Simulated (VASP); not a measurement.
Here is a VASP 6.6.1 calculation.

Contents of INCAR:

```
SYSTEM = BeTe6
PREC = Accurate
ENCUT = 600
EDIFF = 1E-6
ISMEAR = 0
SIGMA = 0.2
LREAL = .False.
LASPH = .True.
NELM = 120
ALGO = Normal
ISIF = 2
LWAVE = .False.
LCHARG = .True.
GGA = PE
LELF = .True.
LVHAR = .True.
NBANDS = 28
GGA_COMPAT = .False.
```

File KPOINTS:

```
Automatic mesh
0
Gamma
  3 3 3
  0 0 0
```

Contents of POSCAR:

```
BeTe6
1.0
    6.3660712530      0.0000000027      0.0000000000
   -3.1830356289      5.5131794261      0.0000000000
    0.0000000000      0.0000000000      5.2605697172
Be Te
1 6
Direct
    0.0000000000      0.0000000000      0.0000000000
    0.6555270012      0.6555270012      0.2550959544
    0.0000000000      0.6555270012      0.7449040456
    0.6555270012      0.0000000000      0.7449040456
    0.3444729988      0.3444729988      0.7449040456
    0.0000000000      0.3444729988      0.2550959544
    0.3444729988      0.0000000000      0.2550959544
```

Potentials or basis: VASP PAW PBE potentials, release 64 (Be, Te).

Launch:

```sh
$ cat potpaw_PBE.64/Be/POTCAR potpaw_PBE.64/Te/POTCAR > POTCAR
$ mpirun -np 1 vasp_std > vasp.out
```

Problem. What does it give for the band gap on the k mesh?

Solution. Zero (bands 19 and 20 overlap by 0.80 eV).

Problem. Estimate the pressure.

Solution. -0.3 GPa.

Stress tensor (GPa, compression positive):
```
-0.17  0.00  0.00
 0.00 -0.17  0.00
 0.00  0.00 -0.54
```

Caveat: the k points lie up to 0.40 Å⁻¹ apart, too coarse for converged energies and pressures of a metal; spin-orbit coupling is left out, which moves the levels of the heavy elements.

Run time: the PBE single point behind this (7 atoms in its input) needed 74 s of wall time on one MPI rank of Intel Xeon 8481C. The host was shared with other jobs.
